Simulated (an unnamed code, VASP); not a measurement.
Two plane-wave programs on Ta2AlN3

```xyz
6
Lattice="5.4603 0.0000 0.0000 -2.7302 4.7288 0.0000 0.0000 0.0000 2.8390" Properties=species:S:1:pos:R:3 pbc="T T T"
Ta    0.0000    3.1525    1.4195
Ta    2.7302    1.5763    1.4195
Al    0.0000    0.0000    0.0000
N     2.7302    0.0000    0.0000
N     1.3651    2.3644    0.0000
N    -1.3651    2.3644    0.0000
```

Alike in both runs: task single point; functional PBE; k mesh 12 × 12 × 14; occupations gaussian, width 0.1 eV; no spin polarisation.

|  | VASP | unnamed code |
| --- | --- | --- |
| version | VASP 6.6.1 | unnamed code |
| potentials or method | VASP PAW PBE potentials, release 64 (Ta_sv_GW, Al, N) | scalar-relativistic, plane waves, PAW |
| plane-wave cutoff (eV) | 700 | 420 |
| valence electrons in the cell | 44 | 44 |

The unnamed code gave:

| Quantity | Value |
| --- | --- |
| gap on the k mesh at the Fermi level (eV) | none |
| pressure (GPa) | 0.0 |
| traceless stress, the component that is largest in VASP (GPa) | -0.01 |

Q: Estimate VASP's values.

A: gap on the k mesh at the Fermi level (eV): none; pressure (GPa): 0.0; traceless stress, the component that is largest in VASP (GPa): 0.07.

A gap of «none» marks a metal or a gap that the smearing closes.

Neither program's run includes spin-orbit coupling.

Cost of the runs:

|  | VASP | unnamed code |
| --- | --- | --- |
| wall time | not given | 72 s |
| run on | 1 core | 1 thread |
| processor | Intel Xeon Platinum 8259CL (Skylake/Cascade Lake) | Intel Xeon 6975P-C (Granite Rapids) |
| launch command | `mpirun -np 1 vasp_std > vasp.out` | `dft run input.yaml --threads 1 --pin off --max-ram 2560MiB --backend cpu --events-out ev --progress --plain --runs-dir out` |

Each run was timed once on a shared host, so it is rough. A time includes anything else that the run computed. The unnamed code was a development build. These times show the scale of the cost.
